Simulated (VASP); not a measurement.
Runs of VASP 6.6.1 on V. The structure is that of space group Im-3m (No. 229), or close to it. The cells are those of the table. 

| spin | cell | k mesh for the DOS | occupations for the DOS | gap on the mesh (eV) | pressure (GPa) | moment (μB) |
| --- | --- | --- | --- | --- | --- | --- |
| collinear, ferromagnetic start | a = 2.615 Å, angles 109.5°, 1 atom | - | - | none | -3.8 | 0.00 |
| collinear | a = 2.595 Å, angles 109.5°, 1 atom | - | - | none | 0.2 | 0.00 |
| off | a = 2.595 Å, angles 109.5°, 1 atom | - | - | none | 0.4 | - |
| collinear | a = 2.595 Å, angles 109.5°, 1 atom | 30 × 30 × 30 | tetrahedron | - | - | 0.00 |
| collinear, ferromagnetic start | a = 2.595 Å, angles 109.5°, 1 atom | - | - | none | 0.2 | 0.00 |
| collinear | a = 2.592 Å, angles 109.5°, 1 atom | - | - | none | (a) | 0.00 |

Alike in all rows: task single point; level PBE; potentials or basis VASP PAW PBE potentials, release 64 (V_sv); k mesh 20 × 20 × 20; cutoff (eV) 520; smearing gaussian 0.05 eV.

Question: Estimate the missing entries.

Answer: (a) 1.0.

Caveats: the cell stands under tension (at least some runs); the moments typed at the start vanished in this run (at least some runs).

A gap of «none» marks levels without a gap at the run's occupations.

Timing: 6 timed runs behind this took 17 to 88 s of wall time each (median 37 s), on one MPI rank of Intel Xeon 6975P-C (Granite Rapids). Launch command: `mpirun -np 1 vasp_std > vasp.out`. The hosts were shared with other jobs, which can slow a run.
